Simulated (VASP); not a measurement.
Set up this calculation in VASP 6.6.1, as the native input.

| Property | Result |
| --- | --- |
| Task | single point |
| Functional | PBE |
| Potentials or basis | VASP PAW PBE potentials, release 64 (Si, I) |
| Cutoff | 520 eV |
| k mesh | 10 × 10 × 4 |
| Occupations | gaussian, width 0.1 eV |
| Spin | no spin polarisation |
| Dipole correction | no |
| Further INCAR settings | ALGO = Normal; EDIFF = 1e-06; NBANDS = 24 |

The structure of Si2I lies in POSCAR:

```
Si2I
1.0
    3.6231596770      0.0000000000      0.0000000000
    0.0000000000      3.6231596770      0.0000000000
    0.0000000000      0.0000000000     11.6872244315
Si I
4 2
Direct
    0.5000000000      0.0000000000      0.9088339664
    0.0000000000      0.5000000000      0.0911660336
    0.5000000000      0.0000000000      0.1220863817
    0.0000000000      0.5000000000      0.8779136183
    0.5000000000      0.0000000000      0.3411723871
    0.0000000000      0.5000000000      0.6588276129
```

The cell was generated, and may not be a known phase.

These files were run (other wordings do the same):

INCAR

```
PREC = Accurate
ENCUT = 520
EDIFF = 1E-6
ISMEAR = 0
SIGMA = 0.1
LREAL = False
LASPH = True
NELM = 60
ALGO = Normal
ISIF = 2
LWAVE = False
LCHARG = False
GGA = PE
NBANDS = 24
```

KPOINTS

```
Automatic mesh
0
Gamma
  10 10 4
```

Potentials or basis: VASP PAW PBE potentials, release 64 (Si, I).

Run with:

```bash
$ cat potpaw_PBE.64/Si/POTCAR potpaw_PBE.64/I/POTCAR > POTCAR
$ mpirun -np 1 vasp_std > vasp.out
```

Results of the run:

```yaml
Pressure: 0.0 GPa
Largest_force: 0.005 eV/Å
Band_gap_on_the_k_mesh: zero (bands 15 and 16 overlap by 3.25 eV)
```

Caveat: spin-orbit coupling is left out, which moves the levels of the heavy elements; this functional lacks dispersion, which binds layers or chains, so the pressure and a relaxed spacing across them are unreliable.

Wall time 2.6 min on 1 thread of Intel(R) Xeon(R) Platinum 8488C (Sapphire Rapids) (shared host), peak memory 0.35 GiB.
